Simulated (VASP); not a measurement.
# SrAl15O24 (a cell with a defect) in VASP: notebook, part 2 of 3

VASP 6.6.1.

### Step 3. Single point, LDA

Contents of INCAR:

```
PREC = Accurate ; ENCUT = 520
EDIFF = 1E-6 ; ISMEAR = -1
SIGMA = 0.01 ; LREAL = Auto
LASPH = True ; NELM = 120
ALGO = Normal ; ISIF = 2
LWAVE = False ; LCHARG = True
LELF = True ; LVHAR = True
NBANDS = 126 ; NELECT = 200.0
GGA_COMPAT = False
```

Contents of KPOINTS:

```
Automatic mesh
0
Gamma
  1 1 1
  0.25 0.25 0.25
```

Contents of POSCAR:

```
SrAl15O24
1.0
    2.4039417622      1.3879164235      4.3742070937
   -4.8078835245      2.7758328471      8.7484141875
    0.0000000000     -5.5516656942      8.7484141875
Al Sr O
15 1 24
Direct
    0.6736062911      0.3221136171      0.3279030524
    0.1494279555      0.0778129933      0.0719466042
    0.3477515336      0.1790347682      0.1745498417
    0.6378970995      0.3195224423      0.8332077152
    0.8358721492      0.4297273876      0.9316964398
    0.1641089768      0.0660909014      0.5738729539
    0.3739373135      0.1682956740      0.6727521034
    0.6366744525      0.8359341551      0.3179793563
    0.8582796581      0.9275634799      0.4225896676
    0.1380877381      0.5795032335      0.0710029858
    0.3411417390      0.6832674562      0.1710861242
    0.6457134568      0.8230039829      0.8237709706
    0.8531304132      0.9270598167      0.9237601285
    0.1334532703      0.5718050687      0.5782997645
    0.3365598871      0.6722760074      0.6836982061
    0.8949466231      0.4438692620      0.4437079443
    0.4500968126      0.0245561674      0.3717857673
    0.9583088259      0.1225418610      0.2757652865
    0.0590624019      0.3787254658      0.2067503057
    0.7461417530      0.2232959284      0.0284370585
    0.3480436788      0.2313911058      0.4734702335
    0.5410245786      0.4729153511      0.1304738006
    0.4441858348      0.0294703944      0.8735846492
    0.9465501820      0.1245298369      0.7763659232
    0.0413425556      0.3730006200      0.7160486771
    0.7731251204      0.2037583992      0.5328154694
    0.2373917827      0.2777969708      0.9733769589
    0.4642335485      0.4716853681      0.6698828073
    0.3944007735      0.5280600910      0.3783429341
    0.9327934864      0.6748908691      0.2322636557
    0.0614493118      0.8815755751      0.2198218295
    0.7417656219      0.7254411701      0.0240229462
    0.2506829680      0.7729678712      0.4711322463
    0.5560379932      0.9821684622      0.1167860707
    0.4377362729      0.5289227909      0.8797883060
    0.9117032946      0.6283634592      0.7842279368
    0.0551150032      0.8717068314      0.7218128428
    0.7429900080      0.7130699303      0.5253234430
    0.2556432470      0.7862101412      0.9577323305
    0.5695956644      0.9502834525      0.6293053350
```

Potentials or basis: VASP PAW LDA potentials, release 64 (Al, Sr_sv, O).

Started as:

```console
> cat potpaw_LDA.64/Al/POTCAR potpaw_LDA.64/Sr_sv/POTCAR potpaw_LDA.64/O/POTCAR > POTCAR
> mpirun -np 1 vasp_std > vasp.out
```

It took 2.4 min on 1 thread of Intel Xeon (Emerald Rapids), shared host; peak memory 0.41 GiB.

Results (log left out):

- Free energy: -318.1184 eV
- Largest force: 0.220 eV/Å

Forces in eV/Å, atoms in the order of the input:
```
Al  -0.008 -0.047  0.018
Al  -0.001  0.013  0.035
Al  -0.003  0.002 -0.034
Al  -0.028  0.043 -0.013
Al   0.003  0.014 -0.029
Al  -0.024  0.040  0.049
Al  -0.027  0.025 -0.023
Al   0.043  0.011 -0.014
Al  -0.002  0.004 -0.019
Al  -0.033 -0.036  0.043
Al  -0.017 -0.038 -0.036
Al   0.000 -0.003 -0.012
Al  -0.008  0.003 -0.001
Al   0.056 -0.017  0.010
Al   0.036 -0.008 -0.055
Sr   0.018 -0.010 -0.080
O    0.109  0.003 -0.014
O    0.065  0.084  0.007
O   -0.001 -0.018 -0.052
O   -0.056  0.081 -0.012
O    0.141 -0.127  0.105
O   -0.082  0.053  0.003
O    0.109 -0.002  0.002
O    0.062  0.042 -0.010
O   -0.053 -0.067 -0.012
O   -0.007  0.014 -0.056
O    0.070 -0.091  0.004
O   -0.176 -0.062  0.115
O    0.006  0.006 -0.081
O    0.041  0.183  0.098
O   -0.062 -0.075  0.010
O   -0.057  0.107 -0.003
O    0.005 -0.066  0.016
O   -0.106 -0.020  0.000
O    0.085 -0.017  0.009
O    0.032  0.059  0.024
O   -0.038 -0.091  0.007
O   -0.038  0.061 -0.010
O    0.034 -0.067  0.000
O   -0.088  0.014  0.008
```

Levels at points of the mesh, in eV from the Fermi level:
```csv
k point,band 97,band 98,band 99,band 100,band 101,band 102,band 103,band 104
"(0.25, 0.25, 0.25)",-1.05,-0.87,-0.51,-0.37,5.69,7.42,7.55,7.76
```

Caveat: the k points lie up to 1.22 Å⁻¹ apart, too coarse for converged energies, forces and pressures; the cell carries a net charge on a neutralising background, which shifts energy and pressure; the cell is charged against a uniform background, so pressure and absolute levels hang on convention.

### Step 4. Single point, LDA

Contents of INCAR:

```
PREC = Accurate ; ENCUT = 520
EDIFF = 1E-6 ; ISMEAR = -1
SIGMA = 0.01 ; LREAL = Auto
LASPH = True ; NELM = 120
ALGO = Normal ; ISIF = 2
LWAVE = False ; LCHARG = True
GGA = CA ; LELF = True
LVHAR = True ; NELECT = 198.0
NBANDS = 126 ; GGA_COMPAT = False
```

KPOINTS is that of step 3.

Contents of POSCAR:

```
SrAl15O24
1.0
    2.4039417622      1.3879164235      4.3742070937
   -4.8078835245      2.7758328471      8.7484141875
    0.0000000000     -5.5516656942      8.7484141875
Al Sr O
15 1 24
Direct
    0.6794787118      0.3220723266      0.3251726580
    0.1454995600      0.0783719983      0.0737768880
    0.3519999677      0.1775631990      0.1758072044
    0.6382420283      0.3185382911      0.8361712062
    0.8370677239      0.4285519729      0.9318834516
    0.1575032472      0.0637745750      0.5771422105
    0.3587776772      0.1771405212      0.6821029093
    0.6335464207      0.8390344069      0.3182224068
    0.8624730103      0.9266474570      0.4190737405
    0.1450680185      0.5786481813      0.0654013649
    0.3521980147      0.6811682560      0.1737708960
    0.6492922735      0.8252701954      0.8252540432
    0.8462162936      0.9311349816      0.9251733923
    0.1303973604      0.5747925576      0.5761583760
    0.3434947230      0.6756086852      0.6800040004
    0.8990659201      0.4452847418      0.4383424420
    0.4476534441      0.0262342564      0.3733976587
    0.9540740312      0.1235629641      0.2774145679
    0.0616686723      0.3791008462      0.2064720813
    0.7460916930      0.2239631837      0.0288327461
    0.3494303255      0.2258207996      0.4828809699
    0.5415199674      0.4729726515      0.1308139058
    0.4439547578      0.0293184167      0.8748298538
    0.9464142246      0.1255669992      0.7773398468
    0.0382841790      0.3765077451      0.7171749281
    0.7684056563      0.2081577591      0.5332936663
    0.2371959952      0.2791159757      0.9731661970
    0.4678219451      0.4713335034      0.6693273781
    0.3960256889      0.5251744223      0.3800087907
    0.9413998732      0.6761622635      0.2269155798
    0.0617474418      0.8804917798      0.2193505880
    0.7440162574      0.7248624464      0.0235398140
    0.2541120039      0.7720658134      0.4691738285
    0.5534972300      0.9818258828      0.1186651391
    0.4420336778      0.5300166188      0.8762803744
    0.9196212068      0.6292007822      0.7778797312
    0.0507620586      0.8723722464      0.7218077764
    0.7450605553      0.7136992227      0.5219274351
    0.2529426107      0.7854853899      0.9559183521
    0.5642012988      0.9485769078      0.6287447031
```

Started as:

```console
> cat potpaw_LDA.64/Al/POTCAR potpaw_LDA.64/Sr_sv/POTCAR potpaw_LDA.64/O/POTCAR > POTCAR
> mpirun -np 1 vasp_std > vasp.out
```

Wall time 8.9 min (1 thread of Intel Xeon 8481C, shared host); peak memory 0.41 GiB.

The run converged. Its results:

```yaml
Free_energy: -329.8841 eV
Largest_force: 0.240 eV/Å
```

Forces on the atoms (eV/Å):
```
Al  -0.024 -0.045 -0.015
Al   0.028  0.011  0.017
Al   0.023  0.000 -0.025
Al  -0.011  0.043  0.006
Al  -0.013  0.024 -0.024
Al   0.029  0.040  0.071
Al  -0.012  0.017 -0.065
Al   0.031  0.010 -0.011
Al   0.002 -0.007 -0.026
Al  -0.031 -0.034  0.044
Al  -0.027 -0.030 -0.036
Al   0.026  0.030 -0.021
Al  -0.009 -0.001 -0.013
Al   0.024 -0.020  0.037
Al   0.013  0.007 -0.060
Sr   0.121 -0.039 -0.047
O    0.098  0.004 -0.007
O    0.049  0.091  0.044
O   -0.011 -0.017 -0.063
O   -0.065  0.083 -0.012
O    0.095 -0.092  0.064
O   -0.066  0.056  0.013
O    0.094  0.006  0.010
O    0.042  0.038 -0.007
O   -0.034 -0.065 -0.006
O   -0.004 -0.016 -0.051
O    0.054 -0.083  0.012
O   -0.223 -0.045  0.077
O    0.038 -0.011 -0.064
O   -0.007  0.201  0.086
O   -0.063 -0.073  0.019
O   -0.052  0.097 -0.002
O    0.003 -0.082  0.022
O   -0.113 -0.022 -0.002
O    0.107 -0.016 -0.002
O    0.041  0.017  0.017
O   -0.045 -0.091  0.018
O   -0.026  0.057  0.003
O    0.050 -0.116 -0.010
O   -0.134  0.069  0.010
```

Levels at points of the mesh, in eV from the Fermi level:
```
           k point  band 95  band 96  band 97  band 98  band 99  band 100  band 101  band 102  band 103  band 104
(0.25, 0.25, 0.25)    -0.56    -0.52    -0.40    -0.29    -0.02      0.02      6.56      8.11      8.27      8.54
```

Caveat: the k points lie up to 1.22 Å⁻¹ apart, too coarse for converged energies, forces and pressures; the cell carries a net charge on a neutralising background, which shifts energy and pressure; the cell is charged against a uniform background, so pressure and absolute levels hang on convention.

### Step 5. Single point, PBE

Contents of INCAR:

```
SYSTEM = SrAl15O24
ALGO     = Normal         ! electronic algorithm
EDIFF    = 1E-6           ! SCF threshold, eV
ENCUT    = 520            ! plane-wave cutoff, eV
GGA      = PE             ! functional
GGA_COMPAT= .FALSE.      
ISIF     = 2              ! what is computed and relaxed
ISMEAR   = 0              ! smearing method
LASPH    = .TRUE.         ! aspherical terms in the spheres
LCHARG   = .FALSE.        ! write CHGCAR
LREAL    = Auto         
LWAVE    = .FALSE.        ! write WAVECAR
NBANDS   = 126            ! bands
NELECT   = 198.0        
NELM     = 120            ! most SCF steps
PREC     = Accurate       ! precision mode
SIGMA    = 0.01           ! smearing width, eV
```

KPOINTS is that of step 4.

Changes to POSCAR since step 4:

```diff
@@ -2,5 +2,5 @@
 1.0
-    2.4039417622      1.3879164235      4.3742070937
-   -4.8078835245      2.7758328471      8.7484141875
-    0.0000000000     -5.5516656942      8.7484141875
+    2.4039417600      1.3879164200      4.3742070900
+   -4.8078835200      2.7758328500      8.7484141900
+    0.0000000000     -5.5516656900      8.7484141900
 Al Sr O
```

Potentials or basis: VASP PAW PBE potentials, release 64 (Al, Sr_sv, O).

Started as:

```console
> cat potpaw_PBE.64/Al/POTCAR potpaw_PBE.64/Sr_sv/POTCAR potpaw_PBE.64/O/POTCAR > POTCAR
> mpirun -np 1 vasp_std > vasp.out
```

Wall time 8 min (1 thread of Intel Xeon (Emerald Rapids), shared host); peak memory 0.57 GiB.

Results (log left out):

| Item | Value |
| --- | --- |
| Free energy | -296.8227 eV |
| Largest force | 0.148 eV/Å |

Forces on the atoms (eV/Å):
```
Al   0.005 -0.011 -0.013
Al   0.003  0.004 -0.011
Al   0.009  0.001  0.005
Al   0.026  0.000 -0.003
Al   0.017  0.012 -0.002
Al  -0.001  0.005  0.000
Al   0.001 -0.010  0.007
Al   0.000 -0.005 -0.015
Al   0.002 -0.003  0.009
Al  -0.005 -0.005 -0.004
Al  -0.017  0.003  0.010
Al  -0.007  0.016 -0.016
Al  -0.007 -0.001  0.010
Al  -0.001 -0.008  0.001
Al  -0.008  0.015  0.008
Sr   0.022 -0.025 -0.007
O   -0.005 -0.005  0.013
O    0.000 -0.002  0.003
O   -0.001  0.033 -0.018
O   -0.004 -0.003  0.000
O    0.121 -0.016  0.008
O    0.019  0.006 -0.001
O   -0.005 -0.003 -0.002
O   -0.002  0.002  0.002
O    0.005  0.001 -0.004
O    0.014 -0.028 -0.036
O   -0.004  0.009  0.000
O   -0.091 -0.103  0.015
O    0.005 -0.002 -0.015
O   -0.078  0.124  0.023
O   -0.001  0.008  0.003
O    0.006 -0.001  0.003
O   -0.006 -0.007  0.010
O   -0.002  0.000 -0.005
O   -0.001  0.004  0.000
O   -0.007 -0.011  0.004
O   -0.002  0.000  0.002
O   -0.003 -0.004  0.006
O    0.015 -0.009  0.001
O   -0.015  0.021  0.006
```

Levels at points of the mesh, in eV from the Fermi level:
```csv
k point,band 96,band 97,band 98,band 99,band 100,band 101,band 102,band 103
"(0.25, 0.25, 0.25)",-0.51,-0.39,-0.28,-0.02,0.02,6.65,8.28,8.44
```

Caveat: the k points lie up to 1.22 Å⁻¹ apart, too coarse for converged energies, forces and pressures; the cell carries a net charge on a neutralising background, which shifts energy and pressure; the cell is charged against a uniform background, so pressure and absolute levels hang on convention.

### Step 6. Single point, r2SCAN, collinear spin

Contents of POSCAR:

```
SrAl15O24
1.0
    2.4039417622      1.3879164235      4.3742070937
   -4.8078835245      2.7758328471      8.7484141875
    0.0000000000     -5.5516656942      8.7484141875
Al Sr O
15 1 24
Direct
    0.6832161485      0.3209742719      0.3258286350
    0.1497667730      0.0769536766      0.0737750417
    0.3547546604      0.1768180054      0.1762377181
    0.6404734113      0.3171747588      0.8370426309
    0.8379151175      0.4266210473      0.9338594426
    0.1585866052      0.0629668871      0.5768509143
    0.3623176863      0.1748464018      0.6813338203
    0.6359252444      0.8381740869      0.3182594093
    0.8655181330      0.9265342070      0.4187026726
    0.1471972910      0.5763128901      0.0672586753
    0.3557674323      0.6787970187      0.1754860270
    0.6513673589      0.8253239097      0.8263878334
    0.8488138381      0.9300743993      0.9257212563
    0.1309272738      0.5742106523      0.5756336855
    0.3456314194      0.6762905609      0.6797719290
    0.9007402396      0.4428592065      0.4425550960
    0.4513030733      0.0247356280      0.3736054973
    0.9591445944      0.1226337852      0.2774172716
    0.0650626978      0.3776135224      0.2085971909
    0.7495947317      0.2228239858      0.0290737857
    0.3539668986      0.2243699893      0.4801290143
    0.5450912090      0.4720781512      0.1314757222
    0.4460802965      0.0277087104      0.8752952397
    0.9487605054      0.1245913801      0.7771372668
    0.0386613083      0.3755990345      0.7155057370
    0.7691826004      0.2060504006      0.5352442470
    0.2400318743      0.2782977403      0.9731723857
    0.4591612674      0.4727857182      0.6712975843
    0.3996250009      0.5232073621      0.3811940345
    0.9437620778      0.6752972178      0.2274793816
    0.0657008189      0.8793832207      0.2195015826
    0.7463631921      0.7237533461      0.0244370206
    0.2550295730      0.7714706415      0.4705811224
    0.5570441869      0.9812218536      0.1185202459
    0.4436893894      0.5283376398      0.8769545919
    0.9161911048      0.6278537756      0.7803231661
    0.0542153712      0.8710044381      0.7230833489
    0.7472578884      0.7130223440      0.5220707566
    0.2566163074      0.7823561716      0.9570940255
    0.5668498148      0.9502554985      0.6283317984
```

Contents of INCAR.step1:

```
  PREC = Accurate
  ENCUT = 580
  ISMEAR = -1
  SIGMA = 0.01
  LREAL = Auto
  LASPH = T
  NELM = 200
  ISPIN = 2
  MAGMOM = 0 0 0 0 0 0 0 0 0 0 0 0 0 0 0 0.06 0 0.02 0.05 0 0.35 0.01 0 0.01 0.01 0.05 0.04 0.29 0.03 0.28 0 0.01 0.01 0.01 0.02 0.22 0.02 0.01 0.24 0.29
  NUPDOWN = 2.0
  NELECT = 198.0
  NBANDS = 130
  GGA = PE
  ALGO = Normal
  EDIFF = 1E-5
  LWAVE = T
  LCHARG = F
  GGA_COMPAT = F
```

Contents of INCAR.step2:

```
  PREC = Accurate
  ENCUT = 580
  EDIFF = 1E-6
  ISMEAR = -1
  SIGMA = 0.01
  LREAL = Auto
  LASPH = T
  NELM = 200
  ALGO = Normal
  ISIF = 2
  LWAVE = F
  LCHARG = F
  ISPIN = 2
  MAGMOM = 0 0 0 0 0 0 0 0 0 0 0 0 0 0 0 0.06 0 0.02 0.05 0 0.35 0.01 0 0.01 0.01 0.05 0.04 0.29 0.03 0.28 0 0.01 0.01 0.01 0.02 0.22 0.02 0.01 0.24 0.29
  LORBIT = 11
  NUPDOWN = 2.0
  METAGGA = R2SCAN
  LMIXTAU = T
  NELECT = 198.0
  NBANDS = 130
  ISTART = 1
  GGA_COMPAT = F
```

KPOINTS is that of step 5.

Potentials or basis: VASP PAW PBE potentials, release 64 (Al, Sr_sv, O).

Started as:

```console
> cat potpaw_PBE.64/Al/POTCAR potpaw_PBE.64/Sr_sv/POTCAR potpaw_PBE.64/O/POTCAR > POTCAR
> cp INCAR.step1 INCAR
> mpirun -np 1 vasp_std > vasp.out
> cp INCAR.step2 INCAR
> mpirun -np 1 vasp_std > vasp.out
```

Run time: 29 min. Hardware: 1 thread of Oxide Virtual Turin-like, shared host; peak memory 0.97 GiB.

Results (log left out):

```yaml
Free_energy: -392.9337 eV
Largest_force: 0.374 eV/Å
Net_moment: 2.00 μB per cell
Site_moments: Al -0.00; Sr +0.06; O +0.00, +0.02, +0.04, +0.32, +0.01, +0.05, +0.03, +0.26, +0.20, +0.22 (each value once) μB
Valence_electrons_inside_the_program's_atomic_spheres: Al 0.69, 0.70, 0.68, 0.71, 0.72 (each value once); Sr 8.38; O 5.22, 5.21, 5.17, 5.18, 5.19, 5.23, 5.15, 5.13 (each value once)
```

Forces in eV/Å, atoms in the order of the input:
```
Al   0.129  0.108  0.116
Al  -0.038  0.005  0.093
Al  -0.072  0.020 -0.069
Al  -0.032 -0.108  0.066
Al   0.048 -0.109 -0.059
Al  -0.062 -0.027 -0.116
Al  -0.016 -0.011  0.122
Al  -0.047  0.055  0.048
Al   0.016  0.127 -0.064
Al   0.048 -0.032 -0.043
Al   0.032 -0.019  0.007
Al   0.030 -0.043  0.148
Al  -0.059 -0.008 -0.071
Al   0.018  0.014 -0.025
Al   0.003  0.017  0.023
Sr  -0.036  0.001  0.009
O    0.074 -0.029 -0.002
O    0.033  0.000 -0.027
O    0.031  0.028 -0.086
O   -0.028  0.053 -0.029
O    0.302 -0.212  0.062
O   -0.075  0.039 -0.006
O    0.051  0.033 -0.042
O    0.051  0.042 -0.011
O    0.003  0.010 -0.034
O    0.031 -0.107 -0.116
O    0.042 -0.003  0.000
O   -0.252 -0.129  0.094
O   -0.069  0.012 -0.074
O   -0.031  0.281  0.111
O   -0.012 -0.034  0.007
O   -0.031  0.044 -0.019
O   -0.003 -0.048 -0.001
O    0.005 -0.014 -0.003
O   -0.013  0.016  0.021
O    0.052  0.034  0.001
O    0.004 -0.017 -0.011
O   -0.006 -0.024 -0.001
O    0.000 -0.077 -0.001
O   -0.122  0.111 -0.017
```

Caveat: the k points lie up to 1.22 Å⁻¹ apart, too coarse for converged energies, forces and pressures; the cell carries a net charge on a neutralising background, which shifts energy and pressure; the cell is charged against a uniform background, so pressure and absolute levels hang on convention; the PAW data sets were made with another functional, which shifts forces and pressure a little; the total moment is fixed, so each spin has its own Fermi level and the state may be an excited one.

(Part 2 of 3 ends here.)
